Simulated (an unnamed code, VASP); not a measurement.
## Sn5Ge: VASP beside the unnamed code

```xyz
6
Lattice="3.4539 0.0000 0.0000 -1.7270 2.9912 0.0000 0.0000 0.0000 15.7726" Properties=species:S:1:pos:R:3 pbc="T T T"
Sn    1.7270    0.9971   10.2161
Sn    0.0000    1.9941    5.5565
Sn    1.7270    0.9971    2.6514
Sn    0.0000    0.0000    0.0000
Sn    0.0000    1.9941   13.1212
Ge    0.0000    0.0000    7.8863
```

Alike in both runs: task relaxation of cell and atoms; functional PBE; k mesh 12 × 12 × 4; occupations gaussian, width 0.1 eV; no spin polarisation.

|  | VASP | unnamed code |
| --- | --- | --- |
| version | VASP 6.6.1 | unnamed code |
| potentials or method | VASP PAW PBE potentials, release 64 (Sn_d, Ge_d) | scalar-relativistic, plane waves, PAW |
| plane-wave cutoff (eV) | 500 | 420 |
| valence electrons in the cell | 84 | 84 |

|  | VASP | unnamed code | unnamed code less VASP |
| --- | --- | --- | --- |
| gap on the k mesh at the Fermi level, each at its own relaxed structure (eV) | none | none | - |
| relaxed volume (Å³/atom) | 26.73 | 26.76 | +0.027 |
| relaxed length of the cell vector where the two differ most in proportion (Å) | 15.870 | 15.894 | +0.0236 |

A gap of «none» marks a metal or a gap that the smearing closes.

Wall times: PBE cell relaxation in the unnamed code, 7.5 min on one thread of Intel Xeon at 2.5 GHz (Skylake/Cascade Lake). The hosts were shared, so the times are rough. The unnamed code was a development build.
